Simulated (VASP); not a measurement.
# Ge (P6_3/mmc) in VASP: further runs

The runs below take Ge through single point, with r2SCAN.

All numbers are computed with VASP 6.6.1; they aren't measurements. Logs are shortened: lines on timing, memory, paths and dates and some standing lists are left out, and cuts for length are marked.

### Step 1. The cell of the first run

The structure is hexagonal, space group P6_3/mmc (No. 194). Conventional cell: a = 2.368 Å, b = 2.368 Å, c = 3.739 Å, α = 90.00°, β = 90.00°, γ = 120.00°. Within 3.1 Å of Ge (site symmetry -6m2) lie 12 Ge at 2.32 to 2.37 Å.

This isn't the form of Ge at room conditions, which is diamond.

### Step 2. Single point, r2SCAN

POSCAR

```
Ge
1.0
    2.3684136645      0.0000000000      0.0000000000
   -1.1842068322      2.0511064001      0.0000000000
    0.0000000000      0.0000000000      3.7385395135
Ge
2
Direct
    0.3333333333      0.6666666667      0.2500000000
    0.6666666667      0.3333333333      0.7500000000
```

INCAR.step1

```
PREC = Accurate ; ENCUT = 520
ISMEAR = 0 ; SIGMA = 0.1
LREAL = F ; LASPH = T
NELM = 100 ; NBANDS = 21
GGA = PE ; ALGO = Normal
EDIFF = 1E-4 ; LWAVE = T
LCHARG = F
```

INCAR.step2

```
PREC = Accurate ; ENCUT = 520
EDIFF = 1E-6 ; ISMEAR = 0
SIGMA = 0.1 ; LREAL = F
LASPH = T ; NELM = 100
ALGO = Normal ; ISIF = 2
LWAVE = F ; LCHARG = F
METAGGA = R2SCAN ; LMIXTAU = T
NBANDS = 21 ; ISTART = 1
```

KPOINTS

```
regular mesh
0
Gamma
  12 12 6
```

Potentials or basis: VASP PAW PBE potentials, release 64 (Ge_d).

Run with:

```
$ cat potpaw_PBE.64/Ge_d/POTCAR > POTCAR
$ cp INCAR.step1 INCAR
$ mpirun -np 1 vasp_std > vasp.out
$ cp INCAR.step2 INCAR
$ mpirun -np 1 vasp_std > vasp.out
```

OUTCAR:

```text
PREC = Accurate
   ENCUT = 520
   EDIFF = 1E-6
   ISMEAR = 0
   LREAL = F
   LASPH = T
   NELM = 100
   ISIF = 2
   METAGGA = R2SCAN
   ISTART = 1

 ion  position               nearest neighbor table
   1  0.333  0.667  0.250-   2 2.32   2 2.32   2 2.32   2 2.32   2 2.32   2 2.32
   2  0.667  0.333  0.750-   1 2.32   1 2.32   1 2.32   1 2.32   1 2.32   1 2.32

  LATTYP: Found a hexagonal cell.
 ALAT       =     2.3684136645
 C/A-ratio  =     1.5784993853

  Lattice vectors:

 A1 = (   2.3684136645,   0.0000000000,   0.0000000000)
 A2 = (  -1.1842068322,   2.0511064001,   0.0000000000)
 A3 = (   0.0000000000,   0.0000000000,   3.7385395135)

Analysis of symmetry for initial positions (statically):
=====================================================================
 Subroutine PRICEL returns:
 Original cell was already a primitive cell.

 Routine SETGRP: Setting up the symmetry group for a
 hexagonal supercell.

 Subroutine GETGRP returns: Found 24 space group operations
 (whereof 12 operations were pure point group operations)
 out of a pool of 24 trial point group operations.

The static configuration has the point symmetry D_3d.
 The point group associated with its full space group is D_6h.

Analysis of symmetry for dynamics (positions and initial velocities):
=====================================================================
 Subroutine PRICEL returns:
 Original cell was already a primitive cell.

 Routine SETGRP: Setting up the symmetry group for a
 hexagonal supercell.

 Subroutine GETGRP returns: Found 24 space group operations
 (whereof 12 operations were pure point group operations)
 out of a pool of 24 trial point group operations.

The dynamic configuration has the point symmetry D_3d.
 The point group associated with its full space group is D_6h.

 Subroutine INISYM returns: Found 24 space group operations
 (whereof 12 operations are pure point group operations),
 and found     1 'primitive' translations

----------------------------------------------------------------------------------------

                                     Primitive cell

  volume of cell :      18.1613

  direct lattice vectors                    reciprocal lattice vectors
     2.368413664  0.000000000  0.000000000     0.422223539  0.243770874  0.000000000
    -1.184206832  2.051106400  0.000000000     0.000000000  0.487541748  0.000000000
     0.000000000  0.000000000  3.738539514     0.000000000  0.000000000  0.267484133

  length of vectors
     2.368413664  2.368413664  3.738539514     0.487541748  0.487541748  0.267484133

  position of ions in fractional coordinates (direct lattice)
     0.333333333  0.666666667  0.250000000
     0.666666667  0.333333333  0.750000000

  ion indices of the primitive-cell ions
   primitive index   ion index
                 1           1
                 2           2

----------------------------------------------------------------------------------------

 KPOINTS: regular mesh

Automatic generation of k-mesh.
 Grid dimensions read from file:
 generate k-points for:   12   12    6

 Generating k-lattice:

  Cartesian coordinates                     Fractional coordinates (reciprocal lattice)
     0.035185295  0.020314240  0.000000000     0.083333333  0.000000000  0.000000000
     0.000000000  0.040628479  0.000000000     0.000000000  0.083333333  0.000000000
     0.000000000  0.000000000  0.044580689     0.000000000  0.000000000  0.166666667

  Length of vectors
     0.040628479  0.040628479  0.044580689

  Shift w.r.t. Gamma in fractional coordinates (k-lattice)
     0.000000000  0.000000000  0.000000000

 Subroutine IBZKPT returns following result:
 ===========================================

 Found     76 irreducible k-points:

 Following reciprocal coordinates:
            Coordinates               Weight
  0.000000  0.000000  0.000000      1.000000
  0.083333  0.000000  0.000000      6.000000
  0.166667  0.000000  0.000000      6.000000
  0.250000  0.000000  0.000000      6.000000
  0.333333  0.000000  0.000000      6.000000
  0.416667 -0.000000  0.000000      6.000000
[... 16 lines left out ...]
  0.250000  0.000000  0.166667     12.000000
  0.333333  0.000000  0.166667     12.000000
 [... further k-points ...]
   k-points           NKPTS =     76   k-points in BZ     NKDIM =     76   number of bands    NBANDS=     21
   number of dos      NEDOS =    301   number of ions     NIONS =      2
   total plane-waves  NPLWV =   9072
   dimension x,y,z NGX =    18 NGY =   18 NGZ =   28
   dimension x,y,z NGXF=    36 NGYF=   36 NGZF=   56
   ions per type =               2
   NGX,Y,Z   is equivalent  to a cutoff of  12.63, 12.63, 12.45 a.u.
   NGXF,Y,Z  is equivalent  to a cutoff of  25.27, 25.27, 24.90 a.u.
 SYSTEM =  unknown system
   PREC   = accura    normal or accurate (medium, high low for compatibility)
   ISTART =      1    job   : 0-new  1-cont  2-samecut
   ICHARG =      0    charge: 1-file 2-atom 10-const
   ISPIN  =      1    spin polarized calculation?
   LNONCOLLINEAR =      F non collinear calculations
   LSORBIT =      F    spin-orbit coupling
   LASPH  =      T    aspherical Exc in radial PAW
   ENCUT  =  520.0 eV  38.22 Ry    6.18 a.u.   4.40  4.40  6.95*2*pi/ulx,y,z
   NELM   =    100;   NELMIN=  2; NELMDL=  0     # of ELM steps
   EDIFF  = 0.1E-05   stopping-criterion for ELM
   LREAL  =      F    real-space projection
[... 7 lines left out ...]
   TEBEG  =    0.0;   TEEND  =   0.0 temperature during run
   PSTRESS=    0.0 pullay stress
   NELECT =      28.0000    total number of electrons
   NUPDOWN=      -1.0000    fix difference up-down
   EMIN   =  10.00;   EMAX   =-10.00  energy-range for DOS
   EFERMI =   0.00;   METHOD = LEGACY
   ISMEAR =     0;   SIGMA  =   0.10  broadening in eV -4-tet -1-fermi 0-gaus
   EFERMI_NEDOS =   21; number of points for ismear=-14 and -15
   IALGO  =     38    algorithm
   IMIX   =      4    mixing-type and parameters
     AMIX     =   0.40;   BMIX     =  1.00
     AMIX_MAG =   1.60;   BMIX_MAG =  1.00
  volume/ion in A,a.u.               =       9.08        61.28
  Fermi-wavevector in a.u.,A,eV,Ry     =   1.891233  3.573911 48.664782  3.576761
  Thomas-Fermi vector in A             =   2.932421
   LORBIT       =      0    0 simple, 1 ext, 2 COOP (PROOUT), +10 PAW based schemes
   METAGGA = R2SCAN    functional components
   LHFCALC =     F    Hartree Fock is set to
   AEXX    =    0.0000 exact exchange contribution
   IVDW    =     0    specifies the selected vdW correction
   LEPSILON=     F    determine dielectric tensor
   LRPA    =     F    only Hartree local field effects (RPA)
 non-spin polarized calculation
 Gauss-broadening in eV      SIGMA  =   0.10
  energy-cutoff  :      520.00
  volume of cell :       18.16
 maximum number of plane-waves:       512
 NGX is ok and might be reduce to    18
   NGX =  9   NGY =  9   NGZ = 13

 number of electron      27.9999991 magnetization

 Free energy of the ion-electron system (eV)
  ---------------------------------------------------
  ext. energy  EPLUGINS =         0.00000000
  ---------------------------------------------------
  free energy    TOTEN  =       -18.68191174 eV

  energy without entropy =      -18.68044736  energy(sigma->0) =      -18.68117955

 E-fermi :  18.1337     XC(G=0): -17.3902

 val. band max:       18.1242718815   @ k =   0.1667   0.1667   0.0000
 cond. band min:      18.1752414139   @ k =   0.1667   0.1667   0.1667
 fundamental gap:      0.0509695324
 Fermi energy:        18.1337225096

 k-point     1 :       0.0000    0.0000    0.0000
  band No.  band energies     occupation
      1      -9.3886      2.00000
      2      -8.9703      2.00000
      3      -8.9615      2.00000
      4      -8.9614      2.00000
      5      -8.8708      2.00000
      6      -8.8708      2.00000
[... 13 lines left out ...]
     20      38.6620      0.00000
     21      41.9764      0.00000

 k-point     2 :       0.0833    0.0000    0.0000
  band No.  band energies     occupation
      1      -9.3587      2.00000
      2      -9.0327      2.00000
      3      -8.9197      2.00000
      4      -8.8964      2.00000
      5      -8.8729      2.00000
      6      -8.8335      2.00000
[... 13 lines left out ...]
     20      37.7632      0.00000
     21      39.0039      0.00000

 k-point     3 :       0.1667    0.0000    0.0000
  band No.  band energies     occupation
      1      -9.3203      2.00000
      2      -9.0761      2.00000
      3      -8.9179      2.00000
      4      -8.8971      2.00000
      5      -8.8812      2.00000
      6      -8.8049      2.00000
[... 13 lines left out ...]
     20      38.3498      0.00000
     21      39.0444      0.00000

 k-point     4 :       0.2500    0.0000    0.0000
  band No.  band energies     occupation
      1      -9.3734      2.00000
      2      -9.0749      2.00000
      3      -9.0572      2.00000
      4      -8.9479      2.00000
      5      -8.8830      2.00000
      6      -8.6752      2.00000
[... 13 lines left out ...]
     20      36.4089      0.00000
     21      37.9897      0.00000

 k-point     5 :       0.3333    0.0000    0.0000
  band No.  band energies     occupation
      1      -9.4687      2.00000
      2      -9.2128      2.00000
      3      -9.1186      2.00000
      4      -9.0096      2.00000
      5      -8.8047      2.00000
      6      -8.6841      2.00000
[... 13 lines left out ...]
     20      34.9922      0.00000
     21      37.0096      0.00000
[... 382 lines left out ...]
     20      36.3802      0.00000
     21      38.0824      0.00000

 k-point    22 :       0.1667    0.0000    0.1667
  band No.  band energies     occupation
      1      -9.2964      2.00000
      2      -9.0620      2.00000
      3      -8.9908      2.00000
      4      -8.9243      2.00000
      5      -8.9174      2.00000
      6      -8.7580      2.00000
[... 13 lines left out ...]
     20      35.7247      0.00000
     21      38.0880      0.00000

 k-point    23 :       0.2500    0.0000    0.1667
  band No.  band energies     occupation
      1      -9.3536      2.00000
      2      -9.1352      2.00000
      3      -9.0348      2.00000
      4      -8.9275      2.00000
      5      -8.8901      2.00000
      6      -8.7093      2.00000
[... 13 lines left out ...]
     20      34.6996      0.00000
     21      36.9235      0.00000

 k-point    24 :       0.3333    0.0000    0.1667
  band No.  band energies     occupation
      1      -9.4431      2.00000
      2      -9.2796      2.00000
      3      -9.0785      2.00000
      4      -8.9700      2.00000
      5      -8.8474      2.00000
      6      -8.7381      2.00000
[... 13 lines left out ...]
     20      33.7244      0.00000
     21      38.0937      0.00000

 [... further k-points ...]

------------------------ aborting loop because EDIFF is reached ----------------------------------------

  FORCE on cell =-STRESS in cart. coord.  units (eV):
  Direction    XX          YY          ZZ          XY          YZ          ZX
  --------------------------------------------------------------------------------------
  -------------------------------------------------------------------------------------
  Total       28.0606331     28.0606331     31.4900119      0.0000000      0.0000000      0.0000000
  in kB     2475.4851454   2475.4851454   2778.0220242      0.0000001      0.0000000      0.0000000
  external PRESSURE =    2576.3307717 kB  Pullay stress =       0.0000000 kB

 VOLUME and BASIS-vectors are now :
 -----------------------------------------------------------------------------
  energy-cutoff  :      520.00
  volume of cell :       18.16
      direct lattice vectors                 reciprocal lattice vectors
     2.368413664  0.000000000  0.000000000     0.422223539  0.243770874  0.000000000
    -1.184206832  2.051106400  0.000000000     0.000000000  0.487541748  0.000000000
     0.000000000  0.000000000  3.738539514     0.000000000  0.000000000  0.267484133

 POSITION                                       TOTAL-FORCE (eV/Angst)
 -----------------------------------------------------------------------------------
     -0.00000      1.36740      0.93463         0.000000      0.000000      0.000000
      1.18421      0.68370      2.80390        -0.000000     -0.000000      0.000000
 -----------------------------------------------------------------------------------
    total drift:                                0.000000     -0.000000      0.000000

  FREE ENERGIE OF THE ION-ELECTRON SYSTEM (eV)
  ---------------------------------------------------
  free  energy   TOTEN  =       -18.6819117392 eV

  energy  without entropy=      -18.6804473550  energy(sigma->0) =      -18.68117955
```

Wall time 2.1 min (1 thread of Intel Xeon 8259CL, shared host); peak memory 0.15 GiB.

What came out:

```yaml
Free_energy: -18.6819 eV
Pressure: 257.6 GPa
Band_gap_on_the_k_mesh: zero (bands 14 and 15 overlap by 18.86 eV)
```

Caveat: the cell stands under pressure; the PAW data sets were made with another functional, which shifts forces and pressure a little.

### Step 3. Single point, r2SCAN

This run uses another cell than the first one, of 18.71 Å³/atom.

POSCAR

```
Ge
1.0
    3.0087334064      0.0000000000      0.0000000000
   -1.5043667032      2.6056395632      0.0000000000
    0.0000000000      0.0000000000      4.7726349026
Ge
2
Direct
    0.3333333333      0.6666666667      0.2500000000
    0.6666666667      0.3333333333      0.7500000000
```

INCAR.step1

```
SYSTEM = Ge
ALGO = Normal
EDIFF = 1E-4
ENCUT = 520
GGA = PE
ISMEAR = 0
LASPH = .True.
LCHARG = .False.
LREAL = .False.
LWAVE = .True.
NBANDS = 21
NELM = 80
PREC = Accurate
SIGMA = 0.1
```

INCAR.step2

```
SYSTEM = Ge
ALGO = Normal
EDIFF = 1E-7
ENCUT = 520
ISIF = 2
ISMEAR = 0
ISTART = 1
LASPH = .True.
LCHARG = .True.
LELF = .True.
LMIXTAU = .True.
LREAL = .False.
LVHAR = .True.
LWAVE = .False.
METAGGA = R2SCAN
NBANDS = 21
NELM = 80
PREC = Accurate
SIGMA = 0.1
```

KPOINTS

```
k-points
0
Gamma
  12 12 6
  0 0 0
```

Potentials or basis: VASP PAW PBE potentials, release 64 (Ge_d).

Run with:

```
$ cat potpaw_PBE.64/Ge_d/POTCAR > POTCAR
$ cp INCAR.step1 INCAR
$ mpirun -np 1 vasp_std > vasp.out
$ cp INCAR.step2 INCAR
$ mpirun -np 1 vasp_std > vasp.out
```

It took 2.7 min on 1 thread of Intel Xeon 8259CL, shared host; peak memory 0.19 GiB.

It converged, with:

| Property | Result |
| --- | --- |
| Free energy | -26.6100 eV |
| Pressure | -0.2 GPa |
| Band gap on the k mesh | zero (bands 14 and 15 overlap by 10.14 eV) |

Levels at points of the mesh, in eV from the Fermi level:
```
           k point  band 11  band 12  band 13  band 14  band 15  band 16  band 17  band 18
(0.00, 0.00, 0.00)   -13.77    -7.70    -5.62     6.96     6.96     9.13     9.13    10.47
(0.50, 0.00, 0.00)    -8.69    -7.25    -2.27    -1.29    -0.89     1.67     2.65     6.97
(0.00, 0.00, 0.50)   -12.04   -12.04     2.01     2.01     8.14     8.14     8.14     8.14
(0.50, 0.00, 0.50)    -7.18    -7.18    -5.02    -5.02     4.37     4.37     5.30     5.30
```

Caveat: the PAW data sets were made with another functional, which shifts forces and pressure a little.
